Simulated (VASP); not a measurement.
# ThH (Fm-3m) in VASP: a series of runs, part 2 of 2

VASP 6.6.1. Earlier steps stand in the parts before.

### 3 Single point, PBEsol (20.38 Å³/atom)

This run uses another cell than the first one, of 20.38 Å³/atom.

INCAR

```
PREC = Accurate ; ENCUT = 500
EDIFF = 1E-6 ; ISMEAR = 0
SIGMA = 0.05 ; LREAL = F
LASPH = T ; NELM = 200
ALGO = Normal ; ISIF = 2
LWAVE = F ; LCHARG = F
GGA = PS ; NBANDS = 14
GGA_COMPAT = F ; LMAXMIX = 6
```

KPOINTS

```
Automatic mesh
0
Gamma
  6 6 6
```

POSCAR

```
ThH
1.0
    0.0000000000      2.7313996767      2.7313996767
    2.7313996767      0.0000000000      2.7313996767
    2.7313996767      2.7313996767      0.0000000000
Th H
1 1
Direct
    0.5000000000      0.5000000000      0.5000000000
    0.0000000000      0.0000000000      0.0000000000
```

Potentials or basis: VASP PAW PBE potentials, release 64 (Th, H).

Started as:

```console
$ cat potpaw_PBE.64/Th/POTCAR potpaw_PBE.64/H/POTCAR > POTCAR
$ mpirun -np 1 vasp_std > vasp.out
```

OUTCAR:

```text
PREC = Accurate
   ENCUT = 500
   EDIFF = 1E-6
   ISMEAR = 0
   LREAL = F
   LASPH = T
   NELM = 200
   ISIF = 2
   GGA = PS

 ion  position               nearest neighbor table
   1  0.500  0.500  0.500-
   2  0.000  0.000  0.000-

  LATTYP: Found a face centered cubic cell.
 ALAT       =     5.4627993534

  Lattice vectors:

 A1 = (   0.0000000000,   2.7313996767,   2.7313996767)
 A2 = (   2.7313996767,   0.0000000000,   2.7313996767)
 A3 = (   2.7313996767,   2.7313996767,   0.0000000000)

Analysis of symmetry for initial positions (statically):
=====================================================================
 Subroutine PRICEL returns:
 Original cell was already a primitive cell.

 Routine SETGRP: Setting up the symmetry group for a
 face centered cubic supercell.

 Subroutine GETGRP returns: Found 48 space group operations
 (whereof 48 operations were pure point group operations)
 out of a pool of 48 trial point group operations.

The static configuration has the point symmetry O_h .

Analysis of symmetry for dynamics (positions and initial velocities):
=====================================================================
 Subroutine PRICEL returns:
 Original cell was already a primitive cell.

 Routine SETGRP: Setting up the symmetry group for a
 face centered cubic supercell.

 Subroutine GETGRP returns: Found 48 space group operations
 (whereof 48 operations were pure point group operations)
 out of a pool of 48 trial point group operations.

The dynamic configuration has the point symmetry O_h .

 Subroutine INISYM returns: Found 48 space group operations
 (whereof 48 operations are pure point group operations),
 and found     1 'primitive' translations

----------------------------------------------------------------------------------------

                                     Primitive cell

  volume of cell :      40.7555

  direct lattice vectors                    reciprocal lattice vectors
     0.000000000  2.731399677  2.731399677    -0.183056330  0.183056330  0.183056330
     2.731399677  0.000000000  2.731399677     0.183056330 -0.183056330  0.183056330
     2.731399677  2.731399677  0.000000000     0.183056330  0.183056330 -0.183056330

  length of vectors
     3.862782467  3.862782467  3.862782467     0.317062864  0.317062864  0.317062864

  position of ions in fractional coordinates (direct lattice)
     0.500000000  0.500000000  0.500000000
     0.000000000  0.000000000  0.000000000

  ion indices of the primitive-cell ions
   primitive index   ion index
                 1           1
                 2           2

----------------------------------------------------------------------------------------

 KPOINTS: Automatic mesh

Automatic generation of k-mesh.
 Grid dimensions read from file:
 generate k-points for:    6    6    6

 Generating k-lattice:

  Cartesian coordinates                     Fractional coordinates (reciprocal lattice)
    -0.030509388  0.030509388  0.030509388     0.166666667  0.000000000  0.000000000
     0.030509388 -0.030509388  0.030509388     0.000000000  0.166666667  0.000000000
     0.030509388  0.030509388 -0.030509388     0.000000000  0.000000000  0.166666667

  Length of vectors
     0.052843811  0.052843811  0.052843811

  Shift w.r.t. Gamma in fractional coordinates (k-lattice)
     0.000000000  0.000000000  0.000000000

 Subroutine IBZKPT returns following result:
 ===========================================

 Found     16 irreducible k-points:

 Following reciprocal coordinates:
            Coordinates               Weight
  0.000000  0.000000  0.000000      1.000000
  0.166667  0.000000  0.000000      8.000000
  0.333333  0.000000  0.000000      8.000000
  0.500000  0.000000  0.000000      4.000000
  0.166667  0.166667  0.000000      6.000000
  0.333333  0.166667  0.000000     24.000000
[... 8 lines left out ...]
 -0.333333  0.333333  0.166667     24.000000
 -0.333333  0.500000  0.166667     12.000000
   k-points           NKPTS =     16   k-points in BZ     NKDIM =     16   number of bands    NBANDS=     14
   number of dos      NEDOS =    301   number of ions     NIONS =      2
   total plane-waves  NPLWV =  21952
   dimension x,y,z NGX =    28 NGY =   28 NGZ =   28
   dimension x,y,z NGXF=    56 NGYF=   56 NGZF=   56
   ions per type =               1   1
   NGX,Y,Z   is equivalent  to a cutoff of  12.05, 12.05, 12.05 a.u.
   NGXF,Y,Z  is equivalent  to a cutoff of  24.10, 24.10, 24.10 a.u.
 SYSTEM =  unknown system
   PREC   = accura    normal or accurate (medium, high low for compatibility)
   ISTART =      0    job   : 0-new  1-cont  2-samecut
   ICHARG =      2    charge: 1-file 2-atom 10-const
   ISPIN  =      1    spin polarized calculation?
   LNONCOLLINEAR =      F non collinear calculations
   LSORBIT =      F    spin-orbit coupling
   LASPH  =      T    aspherical Exc in radial PAW
   ENCUT  =  500.0 eV  36.75 Ry    6.06 a.u.   7.04  7.04  7.04*2*pi/ulx,y,z
   NELM   =    200;   NELMIN=  2; NELMDL= -5     # of ELM steps
   EDIFF  = 0.1E-05   stopping-criterion for ELM
   LREAL  =      F    real-space projection
   EDIFFG = 0.1E-04   stopping-criterion for IOM
   NSW    =      0    number of steps for IOM
   IBRION =     -1    ionic relax: 0-MD 1-quasi-New 2-CG
   NFREE  =      0    steps in history (QN), initial steepest desc. (CG)
   ISIF   =      2    stress and relaxation
   ISYM   =      2    0-nonsym 1-usesym 2-fastsym
   POTIM  = 0.5000    time-step for ionic-motion
   TEBEG  =    0.0;   TEEND  =   0.0 temperature during run
   PSTRESS=    0.0 pullay stress
   NELECT =      13.0000    total number of electrons
   NUPDOWN=      -1.0000    fix difference up-down
   EMIN   =  10.00;   EMAX   =-10.00  energy-range for DOS
[... 5 lines left out ...]
     AMIX     =   0.40;   BMIX     =  1.00
     AMIX_MAG =   1.60;   BMIX_MAG =  1.00
  volume/ion in A,a.u.               =      20.38       137.52
  Fermi-wavevector in a.u.,A,eV,Ry     =   1.118564  2.113779 17.023400  1.251185
  Thomas-Fermi vector in A             =   2.255196
   LORBIT       =      0    0 simple, 1 ext, 2 COOP (PROOUT), +10 PAW based schemes
   GGA     = PS    functional components
   LHFCALC =     F    Hartree Fock is set to
   AEXX    =    0.0000 exact exchange contribution
   IVDW    =     0    specifies the selected vdW correction
   LEPSILON=     F    determine dielectric tensor
   LRPA    =     F    only Hartree local field effects (RPA)
 non-spin polarized calculation
 Gauss-broadening in eV      SIGMA  =   0.05
  energy-cutoff  :      500.00
  volume of cell :       40.76
 maximum number of plane-waves:      1056
   NGX = 15   NGY = 15   NGZ = 15

 number of electron      12.9999999 magnetization

 Free energy of the ion-electron system (eV)
  ---------------------------------------------------
  ext. energy  EPLUGINS =         0.00000000
  ---------------------------------------------------
  free energy    TOTEN  =       -11.72545216 eV

  energy without entropy =      -11.72414786  energy(sigma->0) =      -11.72480001

 E-fermi :   6.2311     XC(G=0): -10.3522

 val. band max:        6.1619365838   @ k =  -0.3333   0.1667   0.0000
 cond. band min:       6.2499357818   @ k =   0.1667   0.1667   0.0000
 fundamental gap:      0.0879991981
 Fermi energy:         6.2311164455

 k-point     1 :       0.0000    0.0000    0.0000
  band No.  band energies     occupation
      1     -33.9095      2.00000
      2     -11.1490      2.00000
      3     -11.1490      2.00000
      4     -11.1490      2.00000
      5      -0.7389      2.00000
      6       6.8835      0.00000
      7       7.0365      0.00000
      8       7.0365      0.00000
      9       7.0365      0.00000
     10       7.4848      0.00000
     11       7.4848      0.00000
     12       7.4848      0.00000
     13       8.8178      0.00000
     14       8.8178      0.00000
[... 239 lines left out ...]
 k-point    16 :      -0.3333    0.5000    0.1667
  band No.  band energies     occupation
      1     -33.7966      2.00000
      2     -12.1212      2.00000
      3     -11.7768      2.00000
      4     -11.6269      2.00000
      5       0.9080      2.00000
      6       5.0438      2.00000
      7       6.7451      0.00000
      8       6.8684      0.00000
      9       7.7980      0.00000
     10       7.8465      0.00000
     11       8.4004      0.00000
     12       8.4552      0.00000
     13       8.5384      0.00000
     14       8.8464      0.00000

------------------------ aborting loop because EDIFF is reached ----------------------------------------

  FORCE on cell =-STRESS in cart. coord.  units (eV):
  Direction    XX          YY          ZZ          XY          YZ          ZX
  --------------------------------------------------------------------------------------
  -------------------------------------------------------------------------------------
  Total       -3.1043374     -3.1043374     -3.1043374      0.0000000     -0.0000000      0.0000000
  in kB     -122.0376223   -122.0376223   -122.0376223      0.0000000     -0.0000000      0.0000000
  external PRESSURE =    -122.0376223 kB  Pullay stress =       0.0000000 kB

 VOLUME and BASIS-vectors are now :
 -----------------------------------------------------------------------------
  energy-cutoff  :      500.00
  volume of cell :       40.76
      direct lattice vectors                 reciprocal lattice vectors
     0.000000000  2.731399677  2.731399677    -0.183056330  0.183056330  0.183056330
     2.731399677  0.000000000  2.731399677     0.183056330 -0.183056330  0.183056330
     2.731399677  2.731399677  0.000000000     0.183056330  0.183056330 -0.183056330

 POSITION                                       TOTAL-FORCE (eV/Angst)
 -----------------------------------------------------------------------------------
      2.73140      2.73140      2.73140         0.000000      0.000000      0.000000
      0.00000      0.00000      0.00000         0.000000     -0.000000     -0.000000
 -----------------------------------------------------------------------------------
    total drift:                                0.000000      0.000000      0.000000

  FREE ENERGIE OF THE ION-ELECTRON SYSTEM (eV)
  ---------------------------------------------------
  free  energy   TOTEN  =       -11.7254521594 eV

  energy  without entropy=      -11.7241478631  energy(sigma->0) =      -11.72480001
```

OSZICAR:

```text
N       E                     dE             d eps       ncg     rms          rms(c)
DAV:   1     0.915412006944E+02    0.91541E+02   -0.47955E+03   448   0.767E+02
DAV:   2    -0.483157138443E+01   -0.96373E+02   -0.92976E+02   504   0.193E+02
DAV:   3    -0.125576333149E+02   -0.77261E+01   -0.76329E+01   672   0.614E+01
DAV:   4    -0.129515167319E+02   -0.39388E+00   -0.39290E+00   634   0.108E+01
DAV:   5    -0.129630177821E+02   -0.11501E-01   -0.11500E-01   668   0.131E+00    0.215E+01
DAV:   6    -0.118938175444E+02    0.10692E+01   -0.20771E+00   648   0.721E+00    0.163E+01
DAV:   7    -0.117659246394E+02    0.12789E+00   -0.17901E+00   720   0.692E+00    0.645E+00
DAV:   8    -0.117587333496E+02    0.71913E-02   -0.63923E-01   674   0.460E+00    0.112E+00
DAV:   9    -0.117252931965E+02    0.33440E-01   -0.14379E-01   688   0.213E+00    0.827E-02
DAV:  10    -0.117254474486E+02   -0.15425E-03   -0.15197E-03   546   0.297E-01    0.102E-01
DAV:  11    -0.117254545280E+02   -0.70794E-05   -0.49962E-05   670   0.423E-02    0.231E-02
DAV:  12    -0.117254522740E+02    0.22540E-05   -0.57908E-06   728   0.154E-02    0.187E-02
DAV:  13    -0.117254521594E+02    0.11463E-06   -0.13935E-06   650   0.709E-03
   1 F= -.11725452E+02 E0= -.11724800E+02  d E =-.130430E-02
```

stdout:

```text
POSCAR found type information on POSCAR ThH
 POSCAR found :  2 types and       2 ions
 scaLAPACK will be used
 -----------------------------------------------------------------------------
|                                                                             |
|                                                                             |
|     You enforced a specific xc type in the INCAR file but a different       |
|     I HOPE YOU KNOW WHAT YOU ARE DOING!                                     |
|                                                                             |
 -----------------------------------------------------------------------------

 LDA part: xc-table for (Slater+PW92), standard interpolation
 POSCAR, INCAR and KPOINTS ok, starting setup
 FFT: planning ... GRIDC
 FFT: planning ... GRID_SOFT
 FFT: planning ... GRID
 WAVECAR not read
 entering main loop
```

Run time: 9.4 s. Hardware: 1 thread of AMD EPYC 7R13 (Zen 3), shared host; peak memory 0.14 GiB.

Results:

| Property | Result |
| --- | --- |
| Free energy | -11.7255 eV |
| Pressure | -12.2 GPa |
| Band gap on the k mesh | zero (an odd number of electrons rules out a gap without spin polarisation) |

Caveat: the cell stands under tension; the PAW data sets were made with another functional, which shifts forces and pressure a little; spin-orbit coupling is left out, which moves the levels of the heavy elements; an odd number of electrons without spin polarisation forces a metal; a magnetic or distorted state may lie lower.

The gap in the log of VASP goes by the Fermi energy; the results here count the filled bands.